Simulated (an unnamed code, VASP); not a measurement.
**IrAu in VASP and in the unnamed code**

```xyz
4
Lattice="4.7445 0.0000 0.0000 -2.3722 4.1088 0.0000 0.0000 0.0000 3.9271" Properties=species:S:1:pos:R:3 pbc="T T T"
Ir    0.0000    2.7392    0.9818
Ir    2.3722    1.3696    2.9453
Au    0.0000    0.0000    0.0000
Au    0.0000    0.0000    1.9635
```

Alike in both runs: task relaxation of cell and atoms; functional PBE; k mesh 6 × 6 × 4; occupations gaussian, width 0.1 eV; no spin polarisation.

|  | VASP | unnamed code |
| --- | --- | --- |
| version | VASP 6.6.1 | unnamed code |
| potentials or method | VASP PAW PBE potentials, release 64 (Ir_sv_GW, Au_sv_GW) | scalar-relativistic, plane waves, PAW |
| plane-wave cutoff (eV) | 560 | 420 |
| valence electrons in the cell | 72 | 72 |

VASP gave:

- gap on the k mesh at the Fermi level, each at its own relaxed structure (eV): none
- relaxed volume (Å³/atom): 18.63
- relaxed length of the cell vector where the two differ most in proportion (Å): 5.400

Task: What did the unnamed code give for the same quantities?

Result: gap on the k mesh at the Fermi level, each at its own relaxed structure (eV): none; relaxed volume (Å³/atom): 16.12; relaxed length of the cell vector where the two differ most in proportion (Å): 9.388.

A gap of «none» marks a metal or a gap that the smearing closes. One of these differences is far larger than is usual between the two programs; its cause wasn't traced.

The k mesh is coarse, so the values compare programs but aren't converged. Spin-orbit coupling is off throughout.

Run times:

|  | VASP | unnamed code |
| --- | --- | --- |
| wall time | not given | 167 s |
| run on | 1 core | 1 thread |
| processor | Intel Xeon Platinum 8259CL (Skylake/Cascade Lake) | Arm Neoverse V1 |
| launch command | `mpirun -np 1 vasp_std > vasp.out` | `dft run input.yaml --threads 1 --pin off --max-ram 2560MiB --backend cpu --events-out ev --progress --plain --runs-dir out` |

Each time is that of a single run on a host shared with other jobs, which can slow it. The unnamed code's time covers its whole relaxation, of 48 steps. The unnamed code was a development build. These times show the scale of the cost.
